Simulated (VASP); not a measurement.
# NaF (Fm-3m) in VASP: single point with r2SCAN+rVV10

Aim: the single point of NaF with r2SCAN+rVV10.

Everything below comes from runs of VASP 6.6.1. Logs are shortened: lines on timing, memory, paths and dates and some standing lists are left out, and cuts for length are marked.

## Step 1: The cell of the first run

It takes space group Fm-3m (No. 225, cubic). Conventional cell: a = 4.572 Å, b = 4.572 Å, c = 4.572 Å, α = 90.00°, β = 90.00°, γ = 90.00°. Na (site symmetry m-3m) has 6 F at 2.29 Å within 3.0 Å. F (site symmetry m-3m) has 6 Na at 2.29 Å within 3.0 Å.

## Step 2: Single point, r2SCAN+rVV10

File POSCAR:

```
NaF
1.0
    0.0000000000      2.2860065773      2.2860065773
    2.2860065773      0.0000000000      2.2860065773
    2.2860065773      2.2860065773      0.0000000000
Na F
1 1
Direct
    0.0000000000      0.0000000000      0.0000000000
    0.5000000000      0.5000000000      0.5000000000
```

File INCAR.step1:

```
ALGO     = Normal         # electronic algorithm
EDIFF    = 1E-5           # SCF threshold, eV
ENCUT    = 660            # plane-wave cutoff, eV
GGA      = PE             # functional
GGA_COMPAT= F            
ISMEAR   = 0              # smearing method
LASPH    = T              # aspherical terms in the spheres
LCHARG   = F              # write CHGCAR
LREAL    = F              # projectors in reciprocal space
LWAVE    = T              # write WAVECAR
NBANDS   = 14             # bands
NELM     = 120            # most SCF steps
PREC     = Accurate       # precision mode
SIGMA    = 0.02           # smearing width, eV
```

File INCAR.step2:

```
ALGO     = Normal         # electronic algorithm
BPARAM   = 11.95        
CPARAM   = 0.0093       
EDIFF    = 1E-6           # SCF threshold, eV
ENCUT    = 660            # plane-wave cutoff, eV
GGA_COMPAT= F            
ISIF     = 2              # what is computed and relaxed
ISMEAR   = 0              # smearing method
ISTART   = 1            
IVDW_NL  = 2            
LASPH    = T              # aspherical terms in the spheres
LCHARG   = F              # write CHGCAR
LMIXTAU  = T            
LREAL    = F              # projectors in reciprocal space
LUSE_VDW = T            
LWAVE    = F              # write WAVECAR
METAGGA  = R2SCAN         # meta-GGA
NBANDS   = 14             # bands
NELM     = 120            # most SCF steps
PREC     = Accurate       # precision mode
SIGMA    = 0.02           # smearing width, eV
```

File KPOINTS:

```
k-points
0
Gamma
  8 8 8
```

Potentials or basis: VASP PAW PBE potentials, release 64 (Na_pv, F).

Launch:

```console
$ cat potpaw_PBE.64/Na_pv/POTCAR potpaw_PBE.64/F/POTCAR > POTCAR
$ cp INCAR.step1 INCAR
$ mpirun -np 1 vasp_std > vasp.out
$ cp INCAR.step2 INCAR
$ mpirun -np 1 vasp_std > vasp.out
```

OUTCAR:

```text
BPARAM = 11.95
   EDIFF = 1E-6
   ENCUT = 660
   ISIF = 2
   ISMEAR = 0
   ISTART = 1
   IVDW_NL = 2
   LASPH = T
   LREAL = F
   METAGGA = R2SCAN
   NELM = 120
   PREC = Accurate

 ion  position               nearest neighbor table
   1  0.000  0.000  0.000-   2 2.29   2 2.29   2 2.29   2 2.29   2 2.29   2 2.29
   2  0.500  0.500  0.500-   1 2.29   1 2.29   1 2.29   1 2.29   1 2.29   1 2.29

  LATTYP: Found a face centered cubic cell.
 ALAT       =     4.5720131546

  Lattice vectors:

 A1 = (   0.0000000000,   2.2860065773,   2.2860065773)
 A2 = (   2.2860065773,   0.0000000000,   2.2860065773)
 A3 = (   2.2860065773,   2.2860065773,   0.0000000000)

Analysis of symmetry for initial positions (statically):
=====================================================================
 Subroutine PRICEL returns:
 Original cell was already a primitive cell.

 Routine SETGRP: Setting up the symmetry group for a
 face centered cubic supercell.

 Subroutine GETGRP returns: Found 48 space group operations
 (whereof 48 operations were pure point group operations)
 out of a pool of 48 trial point group operations.

The static configuration has the point symmetry O_h .

Analysis of symmetry for dynamics (positions and initial velocities):
=====================================================================
 Subroutine PRICEL returns:
 Original cell was already a primitive cell.

 Routine SETGRP: Setting up the symmetry group for a
 face centered cubic supercell.

 Subroutine GETGRP returns: Found 48 space group operations
 (whereof 48 operations were pure point group operations)
 out of a pool of 48 trial point group operations.

The dynamic configuration has the point symmetry O_h .

 Subroutine INISYM returns: Found 48 space group operations
 (whereof 48 operations are pure point group operations),
 and found     1 'primitive' translations

----------------------------------------------------------------------------------------

                                     Primitive cell

  volume of cell :      23.8925

  direct lattice vectors                    reciprocal lattice vectors
     0.000000000  2.286006577  2.286006577    -0.218722030  0.218722030  0.218722030
     2.286006577  0.000000000  2.286006577     0.218722030 -0.218722030  0.218722030
     2.286006577  2.286006577  0.000000000     0.218722030  0.218722030 -0.218722030

  length of vectors
     3.232901505  3.232901505  3.232901505     0.378837669  0.378837669  0.378837669

  position of ions in fractional coordinates (direct lattice)
     0.000000000  0.000000000  0.000000000
     0.500000000  0.500000000  0.500000000

  ion indices of the primitive-cell ions
   primitive index   ion index
                 1           1
                 2           2

----------------------------------------------------------------------------------------

 KPOINTS: k-points

Automatic generation of k-mesh.
 Grid dimensions read from file:
 generate k-points for:    8    8    8

 Generating k-lattice:

  Cartesian coordinates                     Fractional coordinates (reciprocal lattice)
    -0.027340254  0.027340254  0.027340254     0.125000000  0.000000000  0.000000000
     0.027340254 -0.027340254  0.027340254     0.000000000  0.125000000  0.000000000
     0.027340254  0.027340254 -0.027340254     0.000000000  0.000000000  0.125000000

  Length of vectors
     0.047354709  0.047354709  0.047354709

  Shift w.r.t. Gamma in fractional coordinates (k-lattice)
     0.000000000  0.000000000  0.000000000

 Subroutine IBZKPT returns following result:
 ===========================================

 Found     29 irreducible k-points:

 Following reciprocal coordinates:
            Coordinates               Weight
  0.000000  0.000000  0.000000      1.000000
  0.125000  0.000000  0.000000      8.000000
  0.250000  0.000000  0.000000      8.000000
  0.375000  0.000000  0.000000      8.000000
  0.500000  0.000000  0.000000      4.000000
  0.125000  0.125000  0.000000      6.000000
[... 16 lines left out ...]
  0.500000  0.250000  0.125000     48.000000
 -0.375000  0.250000  0.125000     24.000000
 [... further k-points ...]
   k-points           NKPTS =     29   k-points in BZ     NKDIM =     29   number of bands    NBANDS=     14
   number of dos      NEDOS =    301   number of ions     NIONS =      2
   total plane-waves  NPLWV =  21952
   dimension x,y,z NGX =    28 NGY =   28 NGZ =   28
   dimension x,y,z NGXF=    56 NGYF=   56 NGZF=   56
   ions per type =               1   1
   NGX,Y,Z   is equivalent  to a cutoff of  14.40, 14.40, 14.40 a.u.
   NGXF,Y,Z  is equivalent  to a cutoff of  28.80, 28.80, 28.80 a.u.
 SYSTEM =  unknown system
   PREC   = accura    normal or accurate (medium, high low for compatibility)
   ISTART =      1    job   : 0-new  1-cont  2-samecut
   ICHARG =      0    charge: 1-file 2-atom 10-const
   ISPIN  =      1    spin polarized calculation?
   LNONCOLLINEAR =      F non collinear calculations
   LSORBIT =      F    spin-orbit coupling
   LASPH  =      T    aspherical Exc in radial PAW
   ENCUT  =  660.0 eV  48.51 Ry    6.96 a.u.   6.77  6.77  6.77*2*pi/ulx,y,z
   NELM   =    120;   NELMIN=  2; NELMDL=  0     # of ELM steps
   EDIFF  = 0.1E-05   stopping-criterion for ELM
   LREAL  =      F    real-space projection
   EDIFFG = 0.1E-04   stopping-criterion for IOM
   NSW    =      0    number of steps for IOM
   IBRION =     -1    ionic relax: 0-MD 1-quasi-New 2-CG
   NFREE  =      0    steps in history (QN), initial steepest desc. (CG)
   ISIF   =      2    stress and relaxation
   ISYM   =      2    0-nonsym 1-usesym 2-fastsym
   POTIM  = 0.5000    time-step for ionic-motion
   TEBEG  =    0.0;   TEEND  =   0.0 temperature during run
   PSTRESS=    0.0 pullay stress
   NELECT =      14.0000    total number of electrons
   NUPDOWN=      -1.0000    fix difference up-down
   EMIN   =  10.00;   EMAX   =-10.00  energy-range for DOS
   EFERMI =   0.00;   METHOD = LEGACY
   ISMEAR =     0;   SIGMA  =   0.02  broadening in eV -4-tet -1-fermi 0-gaus
   EFERMI_NEDOS =   21; number of points for ismear=-14 and -15
   IALGO  =     38    algorithm
   IMIX   =      4    mixing-type and parameters
     AMIX     =   0.40;   BMIX     =  1.00
     AMIX_MAG =   1.60;   BMIX_MAG =  1.00
  volume/ion in A,a.u.               =      11.95        80.62
  Fermi-wavevector in a.u.,A,eV,Ry     =   1.369925  2.588782 25.533968  1.876694
  Thomas-Fermi vector in A             =   2.495757
   LORBIT       =      0    0 simple, 1 ext, 2 COOP (PROOUT), +10 PAW based schemes
   METAGGA = R2SCAN    functional components
   LHFCALC =     F    Hartree Fock is set to
   AEXX    =    0.0000 exact exchange contribution
   IVDW_NL    =     2    kernel type
   BPARAM     =11.9500
   IVDW    =     0    specifies the selected vdW correction
   LEPSILON=     F    determine dielectric tensor
   LRPA    =     F    only Hartree local field effects (RPA)
 non-spin polarized calculation
 Gauss-broadening in eV      SIGMA  =   0.02
  energy-cutoff  :      660.00
  volume of cell :       23.89
 maximum number of plane-waves:       941
   NGX = 13   NGY = 13   NGZ = 13

 number of electron      13.9999999 magnetization

 Free energy of the ion-electron system (eV)
  ---------------------------------------------------
  ext. energy  EPLUGINS =         0.00000000
  ---------------------------------------------------
  free energy    TOTEN  =       -12.09626489 eV

  energy without entropy =      -12.09626489  energy(sigma->0) =      -12.09626489

 E-fermi :  -2.3900     XC(G=0): -10.0512

 val. band max:       -2.5657103790   @ k =   0.0000   0.0000   0.0000
 cond. band min:       4.7602531737   @ k =   0.0000   0.0000   0.0000
 fundamental gap:      7.3259635527
 Fermi energy:        -2.3899693071

 k-point     1 :       0.0000    0.0000    0.0000
  band No.  band energies     occupation
      1     -22.9297      2.00000
      2     -21.9001      2.00000
      3     -21.9001      2.00000
      4     -21.9001      2.00000
      5      -2.5657      2.00000
      6      -2.5657      2.00000
      7      -2.5657      2.00000
      8       4.7603      0.00000
      9      17.4444      0.00000
     10      17.4444      0.00000
     11      17.4444      0.00000
     12      20.1215      0.00000
     13      22.8706      0.00000
     14      22.8706      0.00000

 k-point     2 :       0.1250    0.0000    0.0000
  band No.  band energies     occupation
      1     -23.0031      2.00000
      2     -21.9018      2.00000
      3     -21.9018      2.00000
      4     -21.8052      2.00000
      5      -2.8649      2.00000
      6      -2.6086      2.00000
      7      -2.6086      2.00000
      8       5.3191      0.00000
      9      15.6297      0.00000
     10      17.7313      0.00000
     11      17.7313      0.00000
     12      22.3179      0.00000
     13      22.4368      0.00000
     14      22.4368      0.00000

 k-point     3 :       0.2500    0.0000    0.0000
  band No.  band energies     occupation
      1     -23.1442      2.00000
      2     -21.9061      2.00000
      3     -21.9061      2.00000
      4     -21.6119      2.00000
      5      -3.4870      2.00000
      6      -2.7113      2.00000
      7      -2.7113      2.00000
      8       6.6754      0.00000
      9      13.5701      0.00000
     10      18.4326      0.00000
     11      18.4326      0.00000
     12      21.8166      0.00000
     13      21.8166      0.00000
     14      23.6424      0.00000

 k-point     4 :       0.3750    0.0000    0.0000
  band No.  band energies     occupation
      1     -23.2561      2.00000
      2     -21.9104      2.00000
      3     -21.9104      2.00000
      4     -21.4469      2.00000
      5      -4.0163      2.00000
      6      -2.8119      2.00000
      7      -2.8119      2.00000
      8       8.2608      0.00000
      9      12.0022      0.00000
     10      19.0589      0.00000
     11      19.0589      0.00000
     12      21.6533      0.00000
     13      21.6533      0.00000
     14      23.1425      0.00000

 k-point     5 :       0.5000    0.0000    0.0000
  band No.  band energies     occupation
      1     -23.2969      2.00000
      2     -21.9122      2.00000
      3     -21.9122      2.00000
      4     -21.3838      2.00000
      5      -4.2170      2.00000
      6      -2.8529      2.00000
      7      -2.8529      2.00000
      8       9.2410      0.00000
      9      11.1293      0.00000
     10      19.2447      0.00000
     11      19.2447      0.00000
[... 276 lines left out ...]
 k-point    22 :       0.3750    0.2500    0.1250
  band No.  band energies     occupation
      1     -23.1088      2.00000
      2     -21.9399      2.00000
      3     -21.9150      2.00000
      4     -21.6059      2.00000
      5      -3.6371      2.00000
      6      -2.9036      2.00000
      7      -2.8003      2.00000
      8       7.7377      0.00000
      9      12.8790      0.00000
     10      17.3931      0.00000
     11      19.0158      0.00000
     12      19.1841      0.00000
     13      23.2844      0.00000
     14      26.7578      0.00000

 k-point    23 :       0.5000    0.2500    0.1250
  band No.  band energies     occupation
      1     -23.1256      2.00000
      2     -21.9560      2.00000
      3     -21.9257      2.00000
      4     -21.5486      2.00000
      5      -3.8518      2.00000
      6      -3.0965      2.00000
      7      -2.8939      2.00000
      8       9.2281      0.00000
      9      12.0040      0.00000
     10      16.5390      0.00000
     11      18.3242      0.00000
     12      20.4082      0.00000
     13      22.6066      0.00000
     14      27.0349      0.00000

 k-point    24 :      -0.3750    0.2500    0.1250
  band No.  band energies     occupation
      1     -23.1315      2.00000
      2     -21.9591      2.00000
      3     -21.9341      2.00000
      4     -21.5257      2.00000
      5      -3.9279      2.00000
      6      -3.1810      2.00000
      7      -2.9344      2.00000
      8      10.2617      0.00000
      9      11.3207      0.00000
     10      16.2114      0.00000
     11      18.0071      0.00000
     12      21.0938      0.00000
     13      22.1461      0.00000
     14      27.2478      0.00000

 [... further k-points ...]

------------------------ aborting loop because EDIFF is reached ----------------------------------------

  FORCE on cell =-STRESS in cart. coord.  units (eV):
  Direction    XX          YY          ZZ          XY          YZ          ZX
  --------------------------------------------------------------------------------------
  -------------------------------------------------------------------------------------
  Total       -0.1363412     -0.1363412     -0.1363412      0.0000000      0.0000000     -0.0000000
  in kB       -9.1427189     -9.1427189     -9.1427189      0.0000000      0.0000000     -0.0000000
  external PRESSURE =      -9.1427189 kB  Pullay stress =       0.0000000 kB

 VOLUME and BASIS-vectors are now :
 -----------------------------------------------------------------------------
  energy-cutoff  :      660.00
  volume of cell :       23.89
      direct lattice vectors                 reciprocal lattice vectors
     0.000000000  2.286006577  2.286006577    -0.218722030  0.218722030  0.218722030
     2.286006577  0.000000000  2.286006577     0.218722030 -0.218722030  0.218722030
     2.286006577  2.286006577  0.000000000     0.218722030  0.218722030 -0.218722030

 POSITION                                       TOTAL-FORCE (eV/Angst)
 -----------------------------------------------------------------------------------
      0.00000      0.00000      0.00000         0.000000      0.000000      0.000000
      2.28601      2.28601      2.28601        -0.000000     -0.000000     -0.000000
 -----------------------------------------------------------------------------------
    total drift:                                0.000000      0.000000      0.000000

  FREE ENERGIE OF THE ION-ELECTRON SYSTEM (eV)
  ---------------------------------------------------
  free  energy   TOTEN  =       -12.0962648948 eV

  energy  without entropy=      -12.0962648948  energy(sigma->0) =      -12.09626489
```

Wall time 2.2 min (1 thread of Intel Xeon 8481C, shared host); peak memory 0.26 GiB.

What came out:

- Free energy: -12.0963 eV
- Pressure: -0.9 GPa
- Band gap on the k mesh: 7.33 eV

Levels at points of the mesh, in eV from the valence-band top:
```csv
k point,band 4,band 5,band 6,band 7,band 8,band 9,band 10,band 11
"(0.00, 0.00, 0.00)",-19.33,0.00,0.00,0.00,7.33,20.01,20.01,20.01
"(0.50, 0.00, 0.00)",-18.82,-1.65,-0.29,-0.29,11.81,13.70,21.81,21.81
"(0.50, 0.50, 0.00)",-19.39,-1.33,-0.42,-0.42,13.96,14.33,15.21,21.60
```

Caveat: the PAW data sets were made with another functional, which shifts forces and pressure a little.
